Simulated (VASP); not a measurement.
Bi, 1 atom in the cell. Symmetry: Pm-3m, No. 221, cubic system. The conventional cell has a = 3.218 Å, b = 3.218 Å, c = 3.218 Å, α = 90.00°, β = 90.00°, γ = 90.00°. Bi (site symmetry m-3m) has 6 Bi at 3.22 Å within 4.2 Å. This isn't the form of Bi at room conditions, which is rhombohedral.

| Property | Result |
| --- | --- |
| Program | VASP 6.6.1 |
| Task | single point |
| Functional | PBEsol |
| Potentials or basis | VASP PAW PBE potentials, release 64 (Bi_d) |
| Cutoff | 500 eV |
| k mesh | 7 × 7 × 7 |
| Occupations | fermi-dirac, width 0.05 eV |
| Spin | no spin polarisation |
| Dipole correction | no |
| Further INCAR settings | ALGO = Normal; EDIFF = 1e-06; NBANDS = 14 |

Potentials or basis: VASP PAW PBE potentials, release 64 (Bi_d).

Launch:

```bash
$ cat potpaw_PBE.64/Bi_d/POTCAR > POTCAR
$ mpirun -np 1 vasp_std > vasp.out
```

Hardware: 1 thread of Intel Xeon 8481C, with other jobs on the host.

Problem. Estimate the wall time of this run.

Solution. Wall time 5.2 s on 1 thread of Intel Xeon 8481C, on a shared host, peak memory 0.13 GiB. Counts: scf iterations 10, k points 20.
